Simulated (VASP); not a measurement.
# Si2Ge2Ir (P6/mmm) in VASP: single point with PBE

Aim: the single point of Si2Ge2Ir with PBE.

Everything below comes from runs of VASP 6.6.1. Logs are shortened: lines on timing, memory, paths and dates and some standing lists are left out, and cuts for length are marked.

## 1. The cell of the first run

Symmetry: P6/mmm, No. 191, hexagonal system. Conventional cell: a = 4.510 Å, b = 4.510 Å, c = 6.994 Å, α = 90.00°, β = 90.00°, γ = 120.00°. Within 3.0 Å of Si (site symmetry 6mm) lie 1 Ir at 2.27 Å and 1 Si at 2.45 Å and 6 Ge at 2.88 Å. Within 3.4 Å of Ge (site symmetry -6m2) lie 3 Ge at 2.60 Å and 6 Si at 2.88 Å. Within 3.0 Å of Ir (site symmetry 6/mmm) lie 2 Si at 2.27 Å.

The cell was generated, and may not be a known phase.

## 2. Single point, PBE

The input, INCAR:

```
  ALGO = Normal
  EDIFF = 1E-6
  ENCUT = 560
  GGA = PE
  GGA_COMPAT = False
  ISIF = 2
  ISMEAR = 0
  LASPH = True
  LCHARG = False
  LREAL = False
  LWAVE = False
  NBANDS = 34
  NELM = 120
  PREC = Accurate
  SIGMA = 0.2
```

The input, KPOINTS:

```
k-points
0
Gamma
  5 5 2
```

The input, POSCAR:

```
Si2Ge2Ir
1.0
    4.5101688224      0.0000000000      0.0000000000
   -2.2550844112      3.9059207756      0.0000000000
    0.0000000000      0.0000000000      6.9943508217
Si Ge Ir
2 2 1
Direct
    0.0000000000      0.0000000000      0.6748215440
    0.0000000000      0.0000000000      0.3251784560
    0.3333333333      0.6666666667      0.5000000000
    0.6666666667      0.3333333333      0.5000000000
    0.0000000000      0.0000000000      0.0000000000
```

Potentials or basis: VASP PAW PBE potentials, release 64 (Si, Ge_d, Ir_sv_GW).

Command:

```console
cat potpaw_PBE.64/Si/POTCAR potpaw_PBE.64/Ge_d/POTCAR potpaw_PBE.64/Ir_sv_GW/POTCAR > POTCAR
mpirun -np 1 vasp_std > vasp.out
```

OUTCAR:

```text
EDIFF = 1E-6
   ENCUT = 560
   GGA = PE
   ISIF = 2
   ISMEAR = 0
   LASPH = True
   LREAL = False
   NELM = 120
   PREC = Accurate

 ion  position               nearest neighbor table
   1  0.000  0.000  0.675-   5 2.27   2 2.45   4 2.88   3 2.88   4 2.88   3 2.88   4 2.88   3 2.88

   2  0.000  0.000  0.325-   5 2.27   1 2.45   4 2.88   3 2.88   4 2.88   3 2.88   4 2.88   3 2.88

   3  0.333  0.667  0.500-   4 2.60   4 2.60   4 2.60   1 2.88   2 2.88   2 2.88   1 2.88   2 2.88
                             1 2.88
   4  0.667  0.333  0.500-   3 2.60   3 2.60   3 2.60   1 2.88   2 2.88   1 2.88   2 2.88   1 2.88
                             2 2.88
   5  0.000  0.000  0.000-   1 2.27   2 2.27

  LATTYP: Found a hexagonal cell.
 ALAT       =     4.5101688224
 C/A-ratio  =     1.5507957899

  Lattice vectors:

 A1 = (   4.5101688224,   0.0000000000,   0.0000000000)
 A2 = (  -2.2550844112,   3.9059207756,   0.0000000000)
 A3 = (   0.0000000000,   0.0000000000,   6.9943508217)

Analysis of symmetry for initial positions (statically):
=====================================================================
 Subroutine PRICEL returns:
 Original cell was already a primitive cell.

 Routine SETGRP: Setting up the symmetry group for a
 hexagonal supercell.

 Subroutine GETGRP returns: Found 24 space group operations
 (whereof 24 operations were pure point group operations)
 out of a pool of 24 trial point group operations.

The static configuration has the point symmetry D_6h.

Analysis of symmetry for dynamics (positions and initial velocities):
=====================================================================
 Subroutine PRICEL returns:
 Original cell was already a primitive cell.

 Routine SETGRP: Setting up the symmetry group for a
 hexagonal supercell.

 Subroutine GETGRP returns: Found 24 space group operations
 (whereof 24 operations were pure point group operations)
 out of a pool of 24 trial point group operations.

The dynamic configuration has the point symmetry D_6h.

 Subroutine INISYM returns: Found 24 space group operations
 (whereof 24 operations are pure point group operations),
 and found     1 'primitive' translations

----------------------------------------------------------------------------------------

                                     Primitive cell

  volume of cell :     123.2150

  direct lattice vectors                    reciprocal lattice vectors
     4.510168822  0.000000000  0.000000000     0.221721190  0.128010789  0.000000000
    -2.255084411  3.905920776  0.000000000     0.000000000  0.256021578  0.000000000
     0.000000000  0.000000000  6.994350822     0.000000000  0.000000000  0.142972525

  length of vectors
     4.510168822  4.510168822  6.994350822     0.256021578  0.256021578  0.142972525

  position of ions in fractional coordinates (direct lattice)
     0.000000000  0.000000000  0.674821544
     0.000000000  0.000000000  0.325178456
     0.333333333  0.666666667  0.500000000
     0.666666667  0.333333333  0.500000000
     0.000000000  0.000000000  0.000000000

  ion indices of the primitive-cell ions
   primitive index   ion index
                 1           1
                 2           2
                 3           3
                 4           4
                 5           5

----------------------------------------------------------------------------------------

 KPOINTS: k-points

Automatic generation of k-mesh.
 Grid dimensions read from file:
 generate k-points for:    5    5    2

 Generating k-lattice:

  Cartesian coordinates                     Fractional coordinates (reciprocal lattice)
     0.044344238  0.025602158  0.000000000     0.200000000 -0.000000000  0.000000000
     0.000000000  0.051204316  0.000000000     0.000000000  0.200000000  0.000000000
     0.000000000  0.000000000  0.071486263     0.000000000  0.000000000  0.500000000

  Length of vectors
     0.051204316  0.051204316  0.071486263

  Shift w.r.t. Gamma in fractional coordinates (k-lattice)
     0.000000000  0.000000000  0.000000000

 Subroutine IBZKPT returns following result:
 ===========================================

 Found     10 irreducible k-points:

 Following reciprocal coordinates:
            Coordinates               Weight
  0.000000  0.000000  0.000000      1.000000
  0.200000  0.000000  0.000000      6.000000
  0.400000 -0.000000  0.000000      6.000000
  0.200000  0.200000  0.000000      6.000000
  0.400000  0.200000  0.000000      6.000000
  0.000000  0.000000  0.500000      1.000000
  0.200000  0.000000  0.500000      6.000000
  0.400000 -0.000000  0.500000      6.000000
  0.200000  0.200000  0.500000      6.000000
  0.400000  0.200000  0.500000      6.000000
   k-points           NKPTS =     10   k-points in BZ     NKDIM =     10   number of bands    NBANDS=     34
   number of dos      NEDOS =    301   number of ions     NIONS =      5
   total plane-waves  NPLWV =  69984
   dimension x,y,z NGX =    36 NGY =   36 NGZ =   54
   dimension x,y,z NGXF=    72 NGYF=   72 NGZF=  108
   ions per type =               2   2   1
   NGX,Y,Z   is equivalent  to a cutoff of  13.27, 13.27, 12.84 a.u.
   NGXF,Y,Z  is equivalent  to a cutoff of  26.54, 26.54, 25.67 a.u.
 SYSTEM =  unknown system
   PREC   = accura    normal or accurate (medium, high low for compatibility)
   ISTART =      0    job   : 0-new  1-cont  2-samecut
   ICHARG =      2    charge: 1-file 2-atom 10-const
   ISPIN  =      1    spin polarized calculation?
   LNONCOLLINEAR =      F non collinear calculations
   LSORBIT =      F    spin-orbit coupling
   LASPH  =      T    aspherical Exc in radial PAW
   ENCUT  =  560.0 eV  41.16 Ry    6.42 a.u.   8.70  8.70 13.50*2*pi/ulx,y,z
   NELM   =    120;   NELMIN=  2; NELMDL= -5     # of ELM steps
   EDIFF  = 0.1E-05   stopping-criterion for ELM
   LREAL  =      F    real-space projection
   EDIFFG = 0.1E-04   stopping-criterion for IOM
   NSW    =      0    number of steps for IOM
   IBRION =     -1    ionic relax: 0-MD 1-quasi-New 2-CG
   NFREE  =      0    steps in history (QN), initial steepest desc. (CG)
   ISIF   =      2    stress and relaxation
   ISYM   =      2    0-nonsym 1-usesym 2-fastsym
   POTIM  = 0.5000    time-step for ionic-motion
   TEBEG  =    0.0;   TEEND  =   0.0 temperature during run
   PSTRESS=    0.0 pullay stress
   NELECT =      53.0000    total number of electrons
   NUPDOWN=      -1.0000    fix difference up-down
   EMIN   =  10.00;   EMAX   =-10.00  energy-range for DOS
   EFERMI =   0.00;   METHOD = LEGACY
   ISMEAR =     0;   SIGMA  =   0.20  broadening in eV -4-tet -1-fermi 0-gaus
   EFERMI_NEDOS =   21; number of points for ismear=-14 and -15
   IALGO  =     38    algorithm
   IMIX   =      4    mixing-type and parameters
     AMIX     =   0.40;   BMIX     =  1.00
     AMIX_MAG =   1.60;   BMIX_MAG =  1.00
  volume/ion in A,a.u.               =      24.64       166.30
  Fermi-wavevector in a.u.,A,eV,Ry     =   1.235793  2.335309 20.778589  1.527183
  Thomas-Fermi vector in A             =   2.370428
   LORBIT       =      0    0 simple, 1 ext, 2 COOP (PROOUT), +10 PAW based schemes
   GGA     = PE    functional components
   LHFCALC =     F    Hartree Fock is set to
   AEXX    =    0.0000 exact exchange contribution
   IVDW    =     0    specifies the selected vdW correction
   LEPSILON=     F    determine dielectric tensor
   LRPA    =     F    only Hartree local field effects (RPA)
 non-spin polarized calculation
 Gauss-broadening in eV      SIGMA  =   0.20
  energy-cutoff  :      560.00
  volume of cell :      123.22
 maximum number of plane-waves:      3724
 NGX is ok and might be reduce to    36

 number of electron      53.0000023 magnetization

 Free energy of the ion-electron system (eV)
  ---------------------------------------------------
  ext. energy  EPLUGINS =         0.00000000
  ---------------------------------------------------
  free energy    TOTEN  =       -23.57161099 eV

  energy without entropy =      -23.42527155  energy(sigma->0) =      -23.49844127

 E-fermi :   3.8010     XC(G=0):  -9.3362

 val. band max:        3.7952562640   @ k =   0.2000   0.2000   0.5000
 cond. band min:       3.8662277079   @ k =   0.2000   0.0000   0.0000
 fundamental gap:      0.0709714439
 Fermi energy:         3.8009785231

 k-point     1 :       0.0000    0.0000    0.0000
  band No.  band energies     occupation
      1     -86.7174      2.00000
      2     -43.9067      2.00000
      3     -43.4681      2.00000
      4     -43.4681      2.00000
      5     -20.9610      2.00000
      6     -20.9472      2.00000
[... 26 lines left out ...]
     33       8.7213      0.00000
     34       9.3517      0.00000

 k-point     2 :       0.2000    0.0000    0.0000
  band No.  band energies     occupation
      1     -86.7173      2.00000
      2     -43.9066      2.00000
      3     -43.4683      2.00000
      4     -43.4682      2.00000
      5     -20.9758      2.00000
      6     -20.9723      2.00000
[... 26 lines left out ...]
     33       7.9993      0.00000
     34       8.9624      0.00000

 k-point     3 :       0.4000   -0.0000    0.0000
  band No.  band energies     occupation
      1     -86.7174      2.00000
      2     -43.9067      2.00000
      3     -43.4686      2.00000
      4     -43.4684      2.00000
      5     -21.0025      2.00000
      6     -20.9983      2.00000
[... 26 lines left out ...]
     33       8.4948      0.00000
     34       9.1258      0.00000

 k-point     4 :       0.2000    0.2000    0.0000
  band No.  band energies     occupation
      1     -86.7174      2.00000
      2     -43.9067      2.00000
      3     -43.4686      2.00000
      4     -43.4683      2.00000
      5     -21.0108      2.00000
      6     -20.9747      2.00000
[... 26 lines left out ...]
     33       8.0120      0.00000
     34       8.5676      0.00000

 k-point     5 :       0.4000    0.2000    0.0000
  band No.  band energies     occupation
      1     -86.7174      2.00000
      2     -43.9067      2.00000
      3     -43.4687      2.00000
      4     -43.4685      2.00000
      5     -21.0274      2.00000
      6     -20.9776      2.00000
[... 26 lines left out ...]
     33       8.4863      0.00000
     34      10.2865      0.00000

 k-point     6 :       0.0000    0.0000    0.5000
  band No.  band energies     occupation
      1     -86.7175      2.00000
      2     -43.9068      2.00000
      3     -43.4683      2.00000
      4     -43.4683      2.00000
      5     -20.9610      2.00000
      6     -20.9472      2.00000
[... 26 lines left out ...]
     33       7.4585      0.00000
     34      10.2398      0.00000

 k-point     7 :       0.2000    0.0000    0.5000
  band No.  band energies     occupation
      1     -86.7175      2.00000
      2     -43.9067      2.00000
      3     -43.4685      2.00000
      4     -43.4683      2.00000
      5     -20.9758      2.00000
      6     -20.9723      2.00000
[... 26 lines left out ...]
     33       8.4794      0.00000
     34      10.2887      0.00000

 k-point     8 :       0.4000   -0.0000    0.5000
  band No.  band energies     occupation
      1     -86.7174      2.00000
      2     -43.9066      2.00000
      3     -43.4686      2.00000
      4     -43.4684      2.00000
      5     -21.0025      2.00000
      6     -20.9983      2.00000
[... 26 lines left out ...]
     33       8.3649      0.00000
     34       9.5543      0.00000

 k-point     9 :       0.2000    0.2000    0.5000
  band No.  band energies     occupation
      1     -86.7173      2.00000
      2     -43.9066      2.00000
      3     -43.4686      2.00000
      4     -43.4683      2.00000
      5     -21.0108      2.00000
      6     -20.9747      2.00000
[... 26 lines left out ...]
     33       8.3141      0.00000
     34       9.0439      0.00000

 k-point    10 :       0.4000    0.2000    0.5000
  band No.  band energies     occupation
      1     -86.7172      2.00000
      2     -43.9065      2.00000
      3     -43.4686      2.00000
      4     -43.4683      2.00000
      5     -21.0274      2.00000
      6     -20.9776      2.00000
[... 26 lines left out ...]
     33       8.8057      0.00000
     34       9.3537      0.00000

------------------------ aborting loop because EDIFF is reached ----------------------------------------

  FORCE on cell =-STRESS in cart. coord.  units (eV):
  Direction    XX          YY          ZZ          XY          YZ          ZX
  --------------------------------------------------------------------------------------
  -------------------------------------------------------------------------------------
  Total        0.2174422      0.2174422     -0.0592890      0.0000000      0.0000000      0.0000000
  in kB        2.8274235      2.8274235     -0.7709403      0.0000000      0.0000000      0.0000000
  external PRESSURE =       1.6279689 kB  Pullay stress =       0.0000000 kB

 VOLUME and BASIS-vectors are now :
 -----------------------------------------------------------------------------
  energy-cutoff  :      560.00
  volume of cell :      123.22
      direct lattice vectors                 reciprocal lattice vectors
     4.510168822  0.000000000  0.000000000     0.221721190  0.128010789  0.000000000
    -2.255084411  3.905920776  0.000000000     0.000000000  0.256021578  0.000000000
     0.000000000  0.000000000  6.994350822     0.000000000  0.000000000  0.142972525

 POSITION                                       TOTAL-FORCE (eV/Angst)
 -----------------------------------------------------------------------------------
      0.00000      0.00000      4.71994         0.000000     -0.000000     -0.022607
      0.00000      0.00000      2.27441        -0.000000     -0.000000      0.022607
     -0.00000      2.60395      3.49718         0.000000      0.000000     -0.000000
      2.25508      1.30197      3.49718        -0.000000      0.000000      0.000000
      0.00000      0.00000      0.00000         0.000000     -0.000000      0.000000
 -----------------------------------------------------------------------------------
    total drift:                                0.000000      0.000000     -0.000000

  FREE ENERGIE OF THE ION-ELECTRON SYSTEM (eV)
  ---------------------------------------------------
  free  energy   TOTEN  =       -23.5716109883 eV

  energy  without entropy=      -23.4252715525  energy(sigma->0) =      -23.49844127
```

It took 70 s on 1 thread of Intel Xeon Platinum 8259CL at 2.50GHz (Skylake/Cascade Lake), shared host; peak memory 0.27 GiB.

What came out:

```
Free energy            : -23.5716 eV
Pressure               : 0.2 GPa
Largest force          : 0.023 eV/Å
Band gap on the k mesh : zero (an odd number of electrons rules out a gap without spin polarisation)
```

Forces on the atoms (eV/Å):
```
Si   0.000  0.000 -0.023
Si   0.000  0.000  0.023
Ge   0.000  0.000  0.000
Ge   0.000  0.000  0.000
Ir   0.000  0.000  0.000
```

Caveat: the k points lie up to 0.45 Å⁻¹ apart, too coarse for converged energies and pressures of a metal; spin-orbit coupling is left out, which moves the levels of the heavy elements; an odd number of electrons without spin polarisation forces a metal; a magnetic or distorted state may lie lower.

The gap in the log of VASP goes by the Fermi energy; the results here count the filled bands.